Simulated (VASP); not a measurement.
The system is Be3Rh4.

```
CELL_PARAMETERS angstrom
3.94755 0.00000 0.00000
0.00000 3.94755 0.00000
0.00000 0.00000 3.94755
ATOMIC_POSITIONS crystal
Be 0.50000 0.50000 0.00000
Be 0.00000 0.50000 0.50000
Be 0.50000 0.00000 0.50000
Rh 0.50000 0.50000 0.50000
Rh 0.50000 0.00000 0.00000
Rh 0.00000 0.50000 0.00000
Rh 0.00000 0.00000 0.50000
```

The cell was generated, and may not be a known phase.

| Property | Result |
| --- | --- |
| Program | VASP 6.6.1 |
| Task | relaxation of cell and atoms |
| Functional | PBE |
| Potentials or basis | VASP PAW PBE potentials, release 64 (Be, Rh_pv) |
| Cutoff | 600 eV |
| k mesh | 4 × 4 × 4 |
| Occupations | gaussian, width 0.1 eV |
| Spin | no spin polarisation |

At the start: pressure 115.1 GPa; volume 8.79 Å³/atom.

Question: Where does the relaxation end?

Answer: Over 5 steps the energy falls by 916.8 meV/atom and the volume is 12.24 Å³/atom (+39.3 %); space group Pm-3m (No. 221, to 0.1 Å) before and after.

Step by step:
```
step  energy change (eV)  largest force (eV/Å)  pressure (GPa)  volume (Å³)
   1              0.0000                0.0000          115.08        61.52
   2              0.1742                0.0000          -27.06       136.56
   3             -6.3757                0.0000           -4.74        88.47
   4             -6.4113                0.0000           -1.94        86.79
   5             -6.4177                0.0000            0.09        85.70
```

Final structure:
```cif
data_structure
_symmetry_space_group_name_H-M 'P 1'
_symmetry_Int_Tables_number 1
_cell_length_a 4.4089
_cell_length_b 4.4089
_cell_length_c 4.4089
_cell_angle_alpha 90.000
_cell_angle_beta 90.000
_cell_angle_gamma 90.000
_cell_volume 85.70
loop_
_atom_site_label
_atom_site_type_symbol
_atom_site_fract_x
_atom_site_fract_y
_atom_site_fract_z
_atom_site_occupancy
Be1 Be 0.50000 0.50000 0.00000 1
Be2 Be 0.00000 0.50000 0.50000 1
Be3 Be 0.50000 0.00000 0.50000 1
Rh1 Rh 0.50000 0.50000 0.50000 1
Rh2 Rh 0.50000 0.00000 0.00000 1
Rh3 Rh 0.00000 0.50000 0.00000 1
Rh4 Rh 0.00000 0.00000 0.50000 1
```

Caveat: the k points lie up to 0.36 Å⁻¹ apart in the final cell, too coarse for converged energies and pressures of a metal; the volume moved by over 15 % at a fixed basis, so the end points are rough.

The PBE cell relaxation behind this (7 atoms in its input) took 2.1 min of wall time on one MPI rank of Intel Xeon 8481C. Command: `mpirun -np 1 vasp_std > vasp.out`. The host was shared with other jobs, which can slow a run.
